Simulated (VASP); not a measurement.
Write the native input for VASP 6.6.1 that does the following.

```yaml
Task: single point
Functional: PBEsol
Potentials_or_basis: VASP PAW PBE potentials, release 64 (Ti_sv, N)
Cutoff: 520 eV
k_mesh: 3 × 3 × 1
Occupations: gaussian, width 0.1 eV
Spin: no spin polarisation
Dipole_correction: no
Further_INCAR_settings: ALGO = Normal; EDIFF = 1e-06; NBANDS = 90; NELMDL = -8
```

The structure of Ti6N lies in POSCAR:

```
Ti6N
1.0
    5.9000000000      0.0000000000      0.0000000000
    2.9500000000      5.1095500000      0.0000000000
    0.0000000000      0.0000000000     15.6846000000
Ti N
12 2
Direct
    0.0000000000      0.0000000000      0.0637568060
    0.5000000000      0.0000000000      0.0637568060
    0.0000000000      0.5000000000      0.0637568060
    0.5000000000      0.5000000000      0.0637568060
   -0.1755025700      0.3360393772      0.2040757176
    0.3362826946      0.3315708820      0.2041642120
   -0.1666993560      0.8260831189      0.2052927075
    0.3273057508      0.8376179898      0.2020192418
   -0.0162181984     -0.0007290270      0.3538684442
    0.4836952184     -0.0095067080      0.3553450518
    0.0067000422      0.4619653394      0.3634032108
    0.4613476386      0.5418721805      0.3560523061
    0.1576570966      0.1437247899      0.4318956174
    0.2822189407     -0.1203788983      0.4401768614
```

One way to write it, as run:

INCAR

```
SYSTEM = Ti6N
PREC = Accurate ; ENCUT = 520
EDIFF = 1E-6 ; ISMEAR = 0
SIGMA = 0.1 ; LREAL = .False.
LASPH = .True. ; NELM = 120
ALGO = Normal ; ISIF = 2
LWAVE = .False. ; LCHARG = .True.
GGA = PS ; LELF = .True.
LVHAR = .True. ; NBANDS = 90
GGA_COMPAT = .False. ; NELMDL = -8
```

KPOINTS

```
Automatic mesh
0
Gamma
  3 3 1
  0 0 0
```

Potentials or basis: VASP PAW PBE potentials, release 64 (Ti_sv, N).

Run with:

```sh
$ cat potpaw_PBE.64/Ti_sv/POTCAR potpaw_PBE.64/N/POTCAR > POTCAR
$ mpirun -np 1 vasp_std > vasp.out
```

It gave:

| Item | Value |
| --- | --- |
| Largest force | 1.135 eV/Å |
| Band gap on the k mesh | zero (bands 77 and 78 overlap by 0.57 eV) |

Caveat: the k points lie up to 0.41 Å⁻¹ apart, too coarse for converged energies and pressures of a metal; there is no dipole correction, which matters where the two faces differ; the PAW data sets were made with another functional, which shifts forces and pressure a little.

It took 17 min on 1 thread of Oxide Virtual Turin-like Processor, on a shared host, peak memory 0.63 GiB.
